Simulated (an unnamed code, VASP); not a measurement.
## BaAlC3N3: VASP beside the unnamed code

```
Ba Al C N
1.0
     0.00000    5.00750    5.00750
     5.00750    0.00000    5.00750
     5.00750    5.00750    0.00000
Ba Al C N
2 2 6 6
Direct
  0.25000 0.25000 0.25000
  0.75000 0.75000 0.75000
  0.00000 0.00000 0.00000
  0.50000 0.50000 0.50000
  0.81278 0.18722 0.18722
  0.18722 0.81278 0.18722
  0.18722 0.18722 0.81278
  0.18722 0.81278 0.81278
  0.81278 0.18722 0.81278
  0.81278 0.81278 0.18722
  0.69596 0.30404 0.30404
  0.30404 0.69596 0.30404
  0.30404 0.30404 0.69596
  0.30404 0.69596 0.69596
  0.69596 0.30404 0.69596
  0.69596 0.69596 0.30404
```

Alike in both runs: task single point; functional PBE; k mesh 4 × 4 × 4; occupations gaussian, width 0.1 eV; no spin polarisation.

|  | VASP | unnamed code |
| --- | --- | --- |
| version | VASP 6.6.1 | unnamed code |
| potentials or method | VASP PAW PBE potentials, release 64 (Ba_sv, Al, C, N) | scalar-relativistic, plane waves, PAW |
| plane-wave cutoff (eV) | 520 | 420 |
| valence electrons in the cell | 80 | 80 |

```tsv
	VASP	unnamed code	unnamed code less VASP
gap on the k mesh at the Fermi level (eV)	none	none	-
pressure (GPa)	9.7	9.1	-0.59
rms of the force components (eV/Å)	1.924	1.735	-0.1891
```

Atom by atom the forces differ by 0.204 eV/Å (rms over components). A gap of «none» marks a metal or a gap that the smearing closes. The functional is the same, so the differences come from potentials, cutoffs and numerics.

Spin-orbit coupling is off throughout. Noted on VASP's run: the standard files for N, O and F lose accuracy on very short bonds.

How long it took:

- unnamed code: 2.9 s of wall time on 1 thread of an AMD EPYC 9R45 (Zen 5), started by `dft run input.yaml --threads 1 --pin off --max-ram 2560MiB --backend cpu --events-out ev --progress --plain --runs-dir out`.

Each run was timed once on a shared host, so it is rough. A time includes anything else that the run computed. The unnamed code was a development build.
